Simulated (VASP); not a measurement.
Here is a VASP 6.6.1 calculation.

File POSCAR:

```
Al3Au
1.0
    4.9658791208     -0.0000001711     -0.0000002094
    1.6617515698      4.6795872855     -0.0000002094
   -3.3138152245     -2.3397934719      2.8642539359
Al Au
3 1
Direct
    0.7500000000      0.2500000000      0.5000000000
    0.2500000000      0.7500000000      0.5000000000
    0.5000000000      0.5000000000      0.0000000000
    0.0000000000      0.0000000000      0.0000000000
```

INCAR.step1

```
SYSTEM = Al3Au
PREC = Accurate
ENCUT = 550
ISMEAR = 1
SIGMA = 0.1
LREAL = .FALSE.
LASPH = .TRUE.
NELM = 120
NBANDS = 18
GGA = PE
ALGO = Normal
EDIFF = 1E-5
LWAVE = .TRUE.
LCHARG = .FALSE.
GGA_COMPAT = .FALSE.
```

The input INCAR.step2:

```
SYSTEM = Al3Au
PREC = Accurate
ENCUT = 550
EDIFF = 1E-6
ISMEAR = 1
SIGMA = 0.1
LREAL = .FALSE.
LASPH = .TRUE.
NELM = 120
ALGO = Normal
ISIF = 2
LWAVE = .FALSE.
LCHARG = .TRUE.
METAGGA = R2SCAN
LMIXTAU = .TRUE.
LELF = .TRUE.
LVHAR = .TRUE.
NBANDS = 18
ISTART = 1
GGA_COMPAT = .FALSE.
```

Contents of KPOINTS:

```
regular mesh
0
G
  4 4 4
  0 0 0
```

Potentials or basis: VASP PAW PBE potentials, release 64 (Al, Au).

Command:

```bash
$ cat potpaw_PBE.64/Al/POTCAR potpaw_PBE.64/Au/POTCAR > POTCAR
$ cp INCAR.step1 INCAR
$ mpirun -np 1 vasp_std > vasp.out
$ cp INCAR.step2 INCAR
$ mpirun -np 1 vasp_std > vasp.out
```

(1) Estimate the pressure.

(2) Predict the band gap on the k mesh.

Results:

(1) -3.6 GPa.

(2) zero (bands 10 and 11 overlap by 2.84 eV).

Caveat: the k points lie up to 0.43 Å⁻¹ apart, too coarse for converged energies and pressures of a metal; the PAW data sets were made with another functional, which shifts forces and pressure a little; spin-orbit coupling is left out, which moves the levels of the heavy elements.

Time and hardware: the r2SCAN single point behind this (4 atoms in its input) took 2.4 min on one MPI rank of Intel Xeon 8481C. The host was shared, so the time is rough.
